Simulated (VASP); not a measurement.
# Cu in VASP: relaxation of the atoms with PBE

Aim: the relaxation of the atoms of Cu with PBE.

All numbers are computed with VASP 6.6.1; they aren't measurements. Logs are shortened: lines on timing, memory, paths and dates and some standing lists are left out, and cuts for length are marked.

## 1. The cell of the first run

The cell holds a slab with vacuum, 10 atoms: a = 2.556 Å, b = 2.556 Å, c = 32.784 Å, α = 90.00°, β = 90.00°, γ = 60.00°.

## 2. Relaxation of the atoms, PBE

Contents of INCAR:

```
PREC = Accurate
ENCUT = 520
EDIFF = 1E-7
ISMEAR = 0
SIGMA = 0.1
LREAL = False
LASPH = True
NELM = 80
ALGO = Normal
ISIF = 2
LWAVE = False
LCHARG = False
LDIPOL = True
IDIPOL = 3
DIPOL = 0.5 0.5 0.500
GGA = PE
IBRION = 2
NSW = 80
EDIFFG = -0.01
KPAR = 4
```

Contents of KPOINTS:

```
regular mesh
0
Gamma
  18 18 1
```

Contents of POSCAR:

```
Cu
1.0
    2.5561910000     -0.0000000029      0.0000000000
    1.2780960000      2.2137260000      0.0000000000
    0.0000000000      0.0000000000     32.7840910000
Cu
10
Direct
    1.0000000000      0.0000000000      0.2126710000
    0.3333330000      0.3333330000      0.2761910000
    0.6666670000      0.6666670000      0.3399700000
    1.0000000000      0.0000000000      0.4038740000
    0.3333330000      0.3333330000      0.4679900000
    0.6666670000      0.6666670000      0.5320100000
    1.0000000000      0.0000000000      0.5961260000
    0.3333330000      0.3333330000      0.6600300000
    0.6666670000      0.6666670000      0.7238090000
    1.0000000000      0.0000000000      0.7873290000
```

Potentials or basis: VASP PAW PBE potentials, release 64 (Cu).

Started as:

```console
$ cat potpaw_PBE.64/Cu/POTCAR > POTCAR
$ mpirun -np 4 vasp_std > vasp.out
```

OUTCAR:

```text
PREC = Accurate
   ENCUT = 520
   EDIFF = 1E-7
   ISMEAR = 0
   LREAL = False
   LASPH = True
   NELM = 80
   ISIF = 2
   GGA = PE
   IBRION = 2
   NSW = 80
   EDIFFG = -0.01

 ion  position               nearest neighbor table
   1  0.000  0.000  0.213-   2 2.55   2 2.55   2 2.55
   2  0.333  0.333  0.276-   1 2.55   1 2.55   1 2.55   3 2.56   3 2.56   3 2.56
   3  0.667  0.667  0.340-   2 2.56   2 2.56   2 2.56   4 2.56   4 2.56   4 2.56
   4  0.000  0.000  0.404-   3 2.56   3 2.56   3 2.56   5 2.57   5 2.57   5 2.57
   5  0.333  0.333  0.468-   6 2.57   6 2.57   6 2.57   4 2.57   4 2.57   4 2.57
   6  0.667  0.667  0.532-   5 2.57   5 2.57   5 2.57   7 2.57   7 2.57   7 2.57
   7  0.000  0.000  0.596-   8 2.56   8 2.56   8 2.56   6 2.57   6 2.57   6 2.57
   8  0.333  0.333  0.660-   9 2.56   9 2.56   9 2.56   7 2.56   7 2.56   7 2.56
   9  0.667  0.667  0.724-  10 2.55  10 2.55  10 2.55   8 2.56   8 2.56   8 2.56
  10  0.000  0.000  0.787-   9 2.55   9 2.55   9 2.55

  LATTYP: Found a hexagonal cell.
 ALAT       =     2.5561909530
 C/A-ratio  =    12.8253685278

  Lattice vectors:

 A1 = (  -1.2780960000,  -2.2137260000,   0.0000000000)
 A2 = (   2.5561910000,  -0.0000000029,   0.0000000000)
 A3 = (   0.0000000000,   0.0000000000,  32.7840910000)

Analysis of symmetry for initial positions (statically):
=====================================================================
 Subroutine PRICEL returns:
 Original cell was already a primitive cell.

 Routine SETGRP: Setting up the symmetry group for a
 hexagonal supercell.

 Subroutine GETGRP returns: Found 12 space group operations
 (whereof 12 operations were pure point group operations)
 out of a pool of 24 trial point group operations.

The static configuration has the point symmetry D_3d.

Analysis of symmetry for dynamics (positions and initial velocities):
=====================================================================
 Subroutine PRICEL returns:
 Original cell was already a primitive cell.

 Routine SETGRP: Setting up the symmetry group for a
 hexagonal supercell.

 Subroutine GETGRP returns: Found 12 space group operations
 (whereof 12 operations were pure point group operations)
 out of a pool of 24 trial point group operations.

The dynamic configuration has the point symmetry D_3d.

 Subroutine INISYM returns: Found 12 space group operations
 (whereof 12 operations are pure point group operations),
 and found     1 'primitive' translations

----------------------------------------------------------------------------------------

                                     Primitive cell

  volume of cell :     185.5155

  direct lattice vectors                    reciprocal lattice vectors
     2.556191000 -0.000000003  0.000000000     0.391207073 -0.225863632  0.000000000
     1.278096000  2.213726000  0.000000000     0.000000001  0.451727088  0.000000000
     0.000000000  0.000000000 32.784091000     0.000000000  0.000000000  0.030502600

  length of vectors
     2.556191000  2.556190953 32.784091000     0.451727080  0.451727088  0.030502600

  position of ions in fractional coordinates (direct lattice)
     0.000000000  0.000000000  0.212671000
     0.333333000  0.333333000  0.276191000
     0.666667000  0.666667000  0.339970000
     0.000000000  0.000000000  0.403874000
     0.333333000  0.333333000  0.467990000
     0.666667000  0.666667000  0.532010000
     0.000000000  0.000000000  0.596126000
     0.333333000  0.333333000  0.660030000
     0.666667000  0.666667000  0.723809000
     0.000000000  0.000000000  0.787329000

  ion indices of the primitive-cell ions
   primitive index   ion index
                 1           1
                 2           2
                 3           3
                 4           4
                 5           5
                 6           6
                 7           7
                 8           8
                 9           9
                10          10

[... 55 lines left out ...]
   total plane-waves  NPLWV = 100000
   dimension x,y,z NGX =    20 NGY =   20 NGZ =  250
   dimension x,y,z NGXF=    40 NGYF=   40 NGZF=  500
   ions per type =              10
   NGX,Y,Z   is equivalent  to a cutoff of  13.01, 13.01, 12.68 a.u.
   NGXF,Y,Z  is equivalent  to a cutoff of  26.01, 26.01, 25.35 a.u.
 SYSTEM =  unknown system
   PREC   = accura    normal or accurate (medium, high low for compatibility)
   ISTART =      0    job   : 0-new  1-cont  2-samecut
   ICHARG =      2    charge: 1-file 2-atom 10-const
   ISPIN  =      1    spin polarized calculation?
   LNONCOLLINEAR =      F non collinear calculations
   LSORBIT =      F    spin-orbit coupling
   LASPH  =      T    aspherical Exc in radial PAW
   ENCUT  =  520.0 eV  38.22 Ry    6.18 a.u.   4.75  4.75 60.96*2*pi/ulx,y,z
   NELM   =     80;   NELMIN=  2; NELMDL= -5     # of ELM steps
   EDIFF  = 0.1E-06   stopping-criterion for ELM
   LREAL  =      F    real-space projection
   EDIFFG = -.1E-01   stopping-criterion for IOM
   NSW    =     80    number of steps for IOM
   IBRION =      2    ionic relax: 0-MD 1-quasi-New 2-CG
   NFREE  =      1    steps in history (QN), initial steepest desc. (CG)
   ISIF   =      2    stress and relaxation
   ISYM   =      2    0-nonsym 1-usesym 2-fastsym
   POTIM  = 0.5000    time-step for ionic-motion
   TEBEG  =    0.0;   TEEND  =   0.0 temperature during run
   PSTRESS=    0.0 pullay stress
   NELECT =     110.0000    total number of electrons
   NUPDOWN=      -1.0000    fix difference up-down
   EMIN   =  10.00;   EMAX   =-10.00  energy-range for DOS
   EFERMI =   0.00;   METHOD = LEGACY
   ISMEAR =     0;   SIGMA  =   0.10  broadening in eV -4-tet -1-fermi 0-gaus
   EFERMI_NEDOS =   21; number of points for ismear=-14 and -15
   IALGO  =     38    algorithm
   IMIX   =      4    mixing-type and parameters
     AMIX     =   0.40;   BMIX     =  1.00
     AMIX_MAG =   1.60;   BMIX_MAG =  1.00
  volume/ion in A,a.u.               =      18.55       125.19
  Fermi-wavevector in a.u.,A,eV,Ry     =   1.375347  2.599029 25.736500  1.891579
  Thomas-Fermi vector in A             =   2.500691
   LORBIT       =      0    0 simple, 1 ext, 2 COOP (PROOUT), +10 PAW based schemes
   GGA     = PE    functional components
   LHFCALC =     F    Hartree Fock is set to
   AEXX    =    0.0000 exact exchange contribution
   IVDW    =     0    specifies the selected vdW correction
   LEPSILON=     F    determine dielectric tensor
   LRPA    =     F    only Hartree local field effects (RPA)
 conjugate gradient relaxation of ions
 non-spin polarized calculation
 Gauss-broadening in eV      SIGMA  =   0.10
  energy-cutoff  :      520.00
  volume of cell :      185.52
 maximum number of plane-waves:      5029
   NGX =  9   NGY =  9   NGZ =121

--------------------------------------- Ionic step        1  -------------------------------------------

 number of electron     110.0000028 magnetization

 Free energy of the ion-electron system (eV)
  ---------------------------------------------------
  ext. energy  EPLUGINS =         0.00000000
  ---------------------------------------------------
  free energy    TOTEN  =       -36.38200246 eV

  energy without entropy =      -36.36870343  energy(sigma->0) =      -36.37535294

------------------------ aborting loop because EDIFF is reached ----------------------------------------

  FORCE on cell =-STRESS in cart. coord.  units (eV):
  Direction    XX          YY          ZZ          XY          YZ          ZX
  --------------------------------------------------------------------------------------
  -------------------------------------------------------------------------------------
  Total        0.3091515      0.3091514      0.3259565      0.0000001      0.0000000      0.0000000
  in kB        2.6699405      2.6699397      2.8150744      0.0000006      0.0000000      0.0000000
  external PRESSURE =       2.7183182 kB  Pullay stress =       0.0000000 kB
[... 113 lines left out ...]
  FREE ENERGIE OF THE ION-ELECTRON SYSTEM (eV)
  ---------------------------------------------------
  free  energy   TOTEN  =       -36.3821018133 eV

  energy  without entropy=      -36.3687923724  energy(sigma->0) =      -36.37544709

[... ionic steps 4 to 11 ...]

--------------------------------------- Ionic step       12  -------------------------------------------

 number of electron     110.0000057 magnetization

 dipolmoment           0.000000      0.000000     -0.000000 electrons x Angstroem

------------------------ aborting loop because EDIFF is reached ----------------------------------------

  FORCE on cell =-STRESS in cart. coord.  units (eV):
  Direction    XX          YY          ZZ          XY          YZ          ZX
  --------------------------------------------------------------------------------------
  -------------------------------------------------------------------------------------
  Total        0.1975596      0.1975595      0.0310104      0.0000000     -0.0000000     -0.0000000
  in kB        1.7061938      1.7061933      0.2678170      0.0000004     -0.0000000     -0.0000000
  external PRESSURE =       1.2267347 kB  Pullay stress =       0.0000000 kB
[... 75 lines left out ...]
--------------------------------------- Ionic step       14  -------------------------------------------

 number of electron     110.0000053 magnetization

 dipolmoment           0.000000      0.000000      0.000000 electrons x Angstroem

 Free energy of the ion-electron system (eV)
  ---------------------------------------------------
  ext. energy  EPLUGINS =         0.00000000
  ---------------------------------------------------
  free energy    TOTEN  =       -36.38243080 eV

  energy without entropy =      -36.36909088  energy(sigma->0) =      -36.37576084

 E-fermi :   3.1174     XC(G=0):  -8.6807

 val. band max:        3.1010411071   @ k =   0.3333   0.0000   0.0000
 cond. band min:       3.1386745626   @ k =   0.5000   0.1111   0.0000
 fundamental gap:      0.0376334556
 Fermi energy:         3.1173677794

 k-point     1 :       0.0000    0.0000    0.0000
  band No.  band energies     occupation
      1      -6.0916      2.00000
      2      -5.8531      2.00000
      3      -5.4594      2.00000
      4      -4.9126      2.00000
      5      -4.2494      2.00000
      6      -3.5217      2.00000
[... 1645 lines left out ...]
     65       9.1872      0.00000
     66       9.8053      0.00000

 [... further k-points ...]

------------------------ aborting loop because EDIFF is reached ----------------------------------------

 vacuum level on the upper side and lower side of the slab       (xc-potential included)        -0.136        -0.136

  FORCE on cell =-STRESS in cart. coord.  units (eV):
  Direction    XX          YY          ZZ          XY          YZ          ZX
  --------------------------------------------------------------------------------------
  -------------------------------------------------------------------------------------
  Total        0.1805924      0.1805923     -0.0218114      0.0000000      0.0000000      0.0000000
  in kB        1.5596593      1.5596588     -0.1883707      0.0000004      0.0000000      0.0000000
  external PRESSURE =       0.9769825 kB  Pullay stress =       0.0000000 kB
[... 25 lines left out ...]
  FREE ENERGIE OF THE ION-ELECTRON SYSTEM (eV)
  ---------------------------------------------------
  free  energy   TOTEN  =       -36.3824307999 eV

  energy  without entropy=      -36.3690908800  energy(sigma->0) =      -36.37576084

 reached required accuracy - stopping structural energy minimisation

 vacuum level on the upper side and lower side of the slab         7.753         7.753
```

Run time: 19 min. Hardware: 4 MPI ranks of Intel Xeon Platinum 8559C (Emerald Rapids), shared host; peak memory 0.54 GiB.

Results:

| Quantity | Value |
| --- | --- |
| Free energy | -36.3824 eV |
| Energy gained by relaxing | 0.0 meV/atom |
| Ionic steps | 14 |
| Largest force after relaxing | 0.009 eV/Å |
| Band gap on the k mesh | zero (bands 55 and 56 overlap by 5.10 eV) |

Forces on the atoms (eV/Å):
```
Cu   0.000  0.000  0.000
Cu   0.000  0.000  0.001
Cu   0.000  0.000  0.002
Cu   0.000  0.000 -0.005
Cu   0.000  0.000 -0.009
Cu   0.000  0.000  0.009
Cu   0.000  0.000  0.005
Cu   0.000  0.000 -0.002
Cu   0.000  0.000 -0.001
Cu   0.000  0.000  0.000
```

The path:
```
step  energy change (eV)  largest force (eV/Å)  pressure (GPa)
   1              0.0000                0.0193            0.27
   2              0.0000                0.0161            0.27
   3             -0.0001                0.0134            0.23
   4             -0.0001                0.0313            0.19
   5             -0.0001                0.0217            0.22
   6             -0.0001                0.0182            0.21
   7             -0.0002                0.0112            0.18
   8             -0.0002                0.0295            0.14
   9             -0.0002                0.0198            0.17
  10             -0.0003                0.0146            0.17
  11             -0.0003                0.0162            0.14
  12             -0.0003                0.0195            0.12
  13             -0.0004                0.0119            0.11
  14             -0.0004                0.0089            0.10
```

Final structure:
```
Cu
1.0
     2.55619    0.00000    0.00000
     1.27810    2.21373    0.00000
     0.00000    0.00000   32.78409
Cu
10
Direct
  0.00000 0.00000 0.21206
  0.33333 0.33333 0.27573
  0.66667 0.66667 0.33966
  0.00000 0.00000 0.40373
  0.33333 0.33333 0.46796
  0.66667 0.66667 0.53204
  0.00000 0.00000 0.59627
  0.33333 0.33333 0.66034
  0.66667 0.66667 0.72427
  0.00000 0.00000 0.78794
```

The gap in the log of VASP goes by the Fermi energy; the results here count the filled bands.